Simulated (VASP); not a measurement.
# AlN (I-4m2) in VASP: a series of runs

AlN is run at these levels: PBE; tasks: single point.

All numbers are computed with VASP 6.6.1; they aren't measurements. Logs are shortened: lines on timing, memory, paths and dates and some standing lists are left out, and cuts for length are marked.

## (1) The cell of the first run

Symmetry: I-4m2, No. 119, tetragonal system. Conventional cell: a = 2.720 Å, b = 2.720 Å, c = 5.770 Å, α = 90.00°, β = 90.00°, γ = 90.00°. Within 2.6 Å of Al (site symmetry -4m2) lie 4 N at 1.98 Å. Within 2.6 Å of N (site symmetry -4m2) lie 4 Al at 1.98 Å.

## (2) Single point, PBE

INCAR

```
SYSTEM = AlN
ALGO = Normal
EDIFF = 1E-6
ENCUT = 600
GGA = PE
GGA_COMPAT = .False.
ISIF = 2
ISMEAR = 0
LASPH = .True.
LCHARG = .False.
LREAL = .False.
LWAVE = .False.
NBANDS = 11
NELM = 120
PREC = Accurate
SIGMA = 0.05
```

KPOINTS

```
k-points
0
Gamma
  10 10 10
  0 0 0
```

POSCAR

```
AlN
1.0
    0.0000000000      1.9232634858      2.8848952287
    1.9232634858      0.0000000000      2.8848952287
    1.9232634858      1.9232634858      0.0000000000
Al N
1 1
Direct
    0.0000000000      0.0000000000      0.0000000000
    0.7500000000      0.7500000000      0.7500000000
```

Potentials or basis: VASP PAW PBE potentials, release 64 (Al, N).

Launch:

```console
cat potpaw_PBE.64/Al/POTCAR potpaw_PBE.64/N/POTCAR > POTCAR
mpirun -np 1 vasp_std > vasp.out
```

OUTCAR:

```text
SYSTEM = AlN
   EDIFF = 1E-6
   ENCUT = 600
   GGA = PE
   ISIF = 2
   ISMEAR = 0
   LASPH = .True.
   LREAL = .False.
   NELM = 120
   PREC = Accurate

 ion  position               nearest neighbor table
   1  0.000  0.000  0.000-   2 1.98   2 1.98   2 1.98   2 1.98
   2  0.750  0.750  0.750-   1 1.98   1 1.98   1 1.98   1 1.98

  LATTYP: Found a body centered tetragonal cell.
 ALAT       =     2.7199053056
 C/A-ratio  =     2.1213203436

  Lattice vectors:

 A1 = (  -1.9232634858,   0.0000000000,   2.8848952287)
 A2 = (   1.9232634858,   0.0000000000,   2.8848952287)
 A3 = (   0.0000000000,   1.9232634858,  -2.8848952287)

Analysis of symmetry for initial positions (statically):
=====================================================================
 Subroutine PRICEL returns:
 Original cell was already a primitive cell.

 Routine SETGRP: Setting up the symmetry group for a
 body centered tetragonal supercell.

 Subroutine GETGRP returns: Found  8 space group operations
 (whereof  8 operations were pure point group operations)
 out of a pool of 16 trial point group operations.

The static configuration has the point symmetry D_2d.

Analysis of symmetry for dynamics (positions and initial velocities):
=====================================================================
 Subroutine PRICEL returns:
 Original cell was already a primitive cell.

 Routine SETGRP: Setting up the symmetry group for a
 body centered tetragonal supercell.

 Subroutine GETGRP returns: Found  8 space group operations
 (whereof  8 operations were pure point group operations)
 out of a pool of 16 trial point group operations.

The dynamic configuration has the point symmetry D_2d.

 Subroutine INISYM returns: Found  8 space group operations
 (whereof  8 operations are pure point group operations),
 and found     1 'primitive' translations

----------------------------------------------------------------------------------------

                                     Primitive cell

  volume of cell :      21.3421

  direct lattice vectors                    reciprocal lattice vectors
     0.000000000  1.923263486  2.884895229    -0.259974779  0.259974779  0.173316519
     1.923263486  0.000000000  2.884895229     0.259974779 -0.259974779  0.173316519
     1.923263486  1.923263486  0.000000000     0.259974779  0.259974779 -0.173316519

  length of vectors
     3.467212557  3.467212557  2.719905306     0.406463267  0.406463267  0.406463267

  position of ions in fractional coordinates (direct lattice)
     0.000000000  0.000000000  0.000000000
     0.750000000  0.750000000  0.750000000
[... 87 lines left out ...]
   PSTRESS=    0.0 pullay stress
   NELECT =       8.0000    total number of electrons
   NUPDOWN=      -1.0000    fix difference up-down
   EMIN   =  10.00;   EMAX   =-10.00  energy-range for DOS
   EFERMI =   0.00;   METHOD = LEGACY
   ISMEAR =     0;   SIGMA  =   0.05  broadening in eV -4-tet -1-fermi 0-gaus
   EFERMI_NEDOS =   21; number of points for ismear=-14 and -15
   IALGO  =     38    algorithm
   IMIX   =      4    mixing-type and parameters
     AMIX     =   0.40;   BMIX     =  1.00
     AMIX_MAG =   1.60;   BMIX_MAG =  1.00
  volume/ion in A,a.u.               =      10.67        72.01
  Fermi-wavevector in a.u.,A,eV,Ry     =   1.180390  2.230614 18.957286  1.393321
  Thomas-Fermi vector in A             =   2.316684
   LORBIT       =      0    0 simple, 1 ext, 2 COOP (PROOUT), +10 PAW based schemes
   GGA     = PE    functional components
   LHFCALC =     F    Hartree Fock is set to
   AEXX    =    0.0000 exact exchange contribution
   IVDW    =     0    specifies the selected vdW correction
   LEPSILON=     F    determine dielectric tensor
   LRPA    =     F    only Hartree local field effects (RPA)
 non-spin polarized calculation
 Gauss-broadening in eV      SIGMA  =   0.05
  energy-cutoff  :      600.00
  volume of cell :       21.34
 maximum number of plane-waves:       728
   NGX = 13   NGY = 13   NGZ = 11

 number of electron       8.0000000 magnetization

 Free energy of the ion-electron system (eV)
  ---------------------------------------------------
  ext. energy  EPLUGINS =         0.00000000
  ---------------------------------------------------
  free energy    TOTEN  =       -12.93534309 eV

  energy without entropy =      -12.93519273  energy(sigma->0) =      -12.93526791

 E-fermi :   8.0312     XC(G=0): -10.9808

 val. band max:        7.9861244261   @ k =  -0.2000   0.2000   0.0000
 cond. band min:       8.6816938627   @ k =   0.1000   0.0000   0.0000
 fundamental gap:      0.6955694366
 Fermi energy:         8.0311567995

 k-point     1 :       0.0000    0.0000    0.0000
  band No.  band energies     occupation
      1      -8.7168      2.00000
      2       4.2125      2.00000
      3       7.5634      2.00000
      4       7.5634      2.00000
      5       7.7355      2.00000
      6      16.5169      0.00000
      7      17.8328      0.00000
      8      18.8299      0.00000
      9      18.8299      0.00000
     10      21.8324      0.00000
     11      27.1038      0.00000
[... 309 lines left out ...]
 k-point    24 :       0.4000    0.3000    0.0000
  band No.  band energies     occupation
      1      -7.4419      2.00000
      2      -0.3316      2.00000
      3       6.2670      2.00000
      4       7.1588      2.00000
      5      12.7068      0.00000
      6      13.1764      0.00000
      7      19.1147      0.00000
      8      21.4675      0.00000
      9      21.5185      0.00000
     10      25.7481      0.00000
     11      28.1727      0.00000

 [... further k-points ...]

------------------------ aborting loop because EDIFF is reached ----------------------------------------

  FORCE on cell =-STRESS in cart. coord.  units (eV):
  Direction    XX          YY          ZZ          XY          YZ          ZX
  --------------------------------------------------------------------------------------
  -------------------------------------------------------------------------------------
  Total        5.1792034      5.1792034    -12.0045644      0.0000000      0.0000000     -0.0000000
  in kB      388.8086688    388.8086688   -901.1962482      0.0000000      0.0000000     -0.0000000
  external PRESSURE =     -41.1929702 kB  Pullay stress =       0.0000000 kB

 VOLUME and BASIS-vectors are now :
 -----------------------------------------------------------------------------
  energy-cutoff  :      600.00
  volume of cell :       21.34
      direct lattice vectors                 reciprocal lattice vectors
     0.000000000  1.923263486  2.884895229    -0.259974779  0.259974779  0.173316519
     1.923263486  0.000000000  2.884895229     0.259974779 -0.259974779  0.173316519
     1.923263486  1.923263486  0.000000000     0.259974779  0.259974779 -0.173316519

 POSITION                                       TOTAL-FORCE (eV/Angst)
 -----------------------------------------------------------------------------------
      0.00000      0.00000      0.00000        -0.000000     -0.000000      0.000000
      2.88490      2.88490      4.32734         0.000000      0.000000     -0.000000
 -----------------------------------------------------------------------------------
    total drift:                               -0.000000     -0.000000      0.000001

  FREE ENERGIE OF THE ION-ELECTRON SYSTEM (eV)
  ---------------------------------------------------
  free  energy   TOTEN  =       -12.9353430905 eV

  energy  without entropy=      -12.9351927295  energy(sigma->0) =      -12.93526791
```

stdout:

```text
POSCAR found type information on POSCAR AlN
 POSCAR found :  2 types and       2 ions
 scaLAPACK will be used
 LDA part: xc-table for (Slater+PW92), standard interpolation
 POSCAR, INCAR and KPOINTS ok, starting setup
 FFT: planning ... GRIDC
 FFT: planning ... GRID_SOFT
 FFT: planning ... GRID
 WAVECAR not read
 entering main loop
```

Wall time 19 s (1 thread of Intel Xeon 8259CL, shared host); peak memory 0.16 GiB.

Results:

```yaml
Free_energy: -12.9353 eV
Pressure: -4.1 GPa
Band_gap_on_the_k_mesh: zero (bands 4 and 5 overlap by 0.25 eV)
```

Stress tensor (GPa, compression positive):
```
 38.88   0.00   0.00
  0.00  38.88   0.00
  0.00   0.00 -90.12
```

Caveat: the stress differs along the axes, from -90 to 39 GPa; semilocal functionals underestimate gaps, and a narrow one can read as zero.

## (3) Single point, PBE

INCAR

```
SYSTEM = AlN
PREC = Accurate
ENCUT = 600
EDIFF = 1E-6
ISMEAR = -1
SIGMA = 0.05
LREAL = .FALSE.
LASPH = .TRUE.
NELM = 120
ALGO = Normal
ISIF = 2
LWAVE = .FALSE.
LCHARG = .FALSE.
GGA = PE
NBANDS = 11
GGA_COMPAT = .FALSE.
```

KPOINTS

```
regular mesh
0
G
  10 10 10
  0 0 0
```

POSCAR

```
AlN
1.0
    0.0000000000      2.0172269204      2.6223949965
    2.0172269204      0.0000000000      2.6223949965
    2.0172269204      2.0172269204      0.0000000000
Al N
1 1
Direct
    0.0000000000      0.0000000000      0.0000000000
    0.7500000000      0.7500000000      0.7500000000
```

Potentials or basis: VASP PAW PBE potentials, release 64 (Al, N).

Launch:

```console
cat potpaw_PBE.64/Al/POTCAR potpaw_PBE.64/N/POTCAR > POTCAR
mpirun -np 1 vasp_std > vasp.out
```

Wall time 16 s (1 thread of Intel Xeon 8259CL, shared host); peak memory 0.16 GiB.

It converged, with:

| Property | Result |
| --- | --- |
| Free energy | -14.1849 eV |
| Pressure | -3.6 GPa |
| Band gap on the k mesh | 2.20 eV (least direct gap 2.54 eV) |

Stress tensor (GPa, compression positive):
```
 19.18   0.00   0.00
  0.00  19.18   0.00
  0.00   0.00 -49.27
```

Levels at points of the mesh, in eV from the valence-band top:
```csv
k point,band 1,band 2,band 3,band 4,band 5,band 6,band 7,band 8,band 9
"(0.00, 0.00, 0.00)",-15.81,-2.01,-0.23,-0.23,2.31,10.72,11.48,11.48,11.69
"(0.50, 0.00, 0.00)",-13.70,-6.69,-2.66,-0.09,3.81,8.72,10.80,12.58,15.41
"(0.50, 0.50, 0.00)",-13.90,-7.50,-1.12,-1.12,3.67,9.25,10.29,15.46,15.46
"(0.50, 0.00, 0.50)",-12.69,-4.93,-3.33,-3.06,2.20,6.07,10.02,12.93,16.82
```

Caveat: the stress differs along the axes, from -49 to 19 GPa. A k mesh can miss the band edges.

(Part 1 of 2 ends here.)

The gap in the log of VASP goes by the Fermi energy; the results here count the filled bands.